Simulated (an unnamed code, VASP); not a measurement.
Yb: VASP beside the unnamed code

The input INCAR:

```
SYSTEM = Yb
ALGO = Normal
EDIFF = 1E-6
ENCUT = 520
GGA = PS
ISIF = 2
ISMEAR = -1
ISPIN = 2
LASPH = .TRUE.
LCHARG = .FALSE.
LMAXMIX = 6
LORBIT = 11
LREAL = .FALSE.
LWAVE = .FALSE.
MAGMOM = 1 1
NBANDS = 35
NELM = 150
PREC = Accurate
SIGMA = 0.05
```

KPOINTS

```
k-points
0
G
  6 6 3
  0 0 0
```

The input POSCAR:

```
Yb
1.0
    3.8799000000      0.0000000000      0.0000000000
   -1.9399500000      3.3600919641      0.0000000000
    0.0000000000      0.0000000000      6.3859000000
Yb
2
Direct
    0.6666666667      0.3333333333      0.7500000000
    0.3333333333      0.6666666667      0.2500000000
```

File input.yaml:

```yaml
crystal:
  lattice:
    - [3.8799, 0.0, 0.0]
    - [-1.93995, 3.3600919641, 0.0]
    - [0.0, 0.0, 6.3859]
  atoms:
    - { symbol: Yb, position: [0.6666666667, 0.3333333333, 0.75], spin: 1.0 }
    - { symbol: Yb, position: [0.3333333333, 0.6666666667, 0.25], spin: 1.0 }
kpoints:
  mp_grid: { grid: [6, 6, 3] }
  band_path:
    path:
      - [0.0, 0.0, 0.0]
      - [0.5, 0.0, 0.0]
      - [0.3333333333, 0.3333333333, 0.0]
      - [0.0, 0.0, 0.0]
      - [0.0, 0.0, 0.5]
      - [0.5, 0.0, 0.5]
      - [0.3333333333, 0.3333333333, 0.5]
      - [0.0, 0.0, 0.5]
    npoints: 10
scf:
  occupations: { method: fermi_dirac, width: 0.05 }
hamiltonian:
  xc: pbesol
  pseudopotentials: { kind: all_electron, lapw: { basis_error: 0.001 } }
magnetization:
  spin_polarized: true
output:
  forces: true
  stress: true
  eigenvalues: true
```

Alike in both runs: functional PBEsol; k mesh 6 × 6 × 3; occupations fermi-dirac, width 0.05 eV; collinear spin.

|  | VASP | unnamed code |
| --- | --- | --- |
| version | VASP 6.6.1 | unnamed code |
| potentials or method | VASP PAW PBE potentials, release 64 (Yb), cutoff 520 eV | all-electron LAPW, scalar-relativistic |
| task | single point | band structure |

```tsv
	VASP	unnamed code	unnamed code less VASP
gap on the k mesh at the Fermi level (eV)	none	none	-
pressure (GPa)	-3.2	-3.3	-0.07
traceless stress, the component that is largest in VASP (GPa)	-0.02	-0.13	-0.109
net moment per atom (μB)	0.00	0.00	-0.004
```

VASP's potentials were made for PBE, not for PBEsol. A gap of «none» marks a metal or a gap that the smearing closes. The unnamed code ran all-electron here, and VASP with PAW potentials.

Spin-orbit coupling is off throughout. Noted on the unnamed code's run: the k mesh is thin for a metal, which can move the energy by tens of meV per atom; the open f shell may have settled in a state that isn't the lowest.

Time and hardware:

|  | VASP | unnamed code |
| --- | --- | --- |
| wall time | not given | 54 s |
| run on | 1 core | 2 threads |
| processor | Intel Xeon Platinum 8375C (Ice Lake) | AMD EPYC (Zen 3) |
| launch command | `mpirun -np 1 vasp_std > vasp.out` | `dft run input.yaml --threads 2 --pin off --max-ram 6144MiB --backend cpu --events-out ev --progress --plain --runs-dir out` |

Each time is that of a single run on a host shared with other jobs, which can slow it. A time includes anything else that the run computed. The unnamed code was a development build.
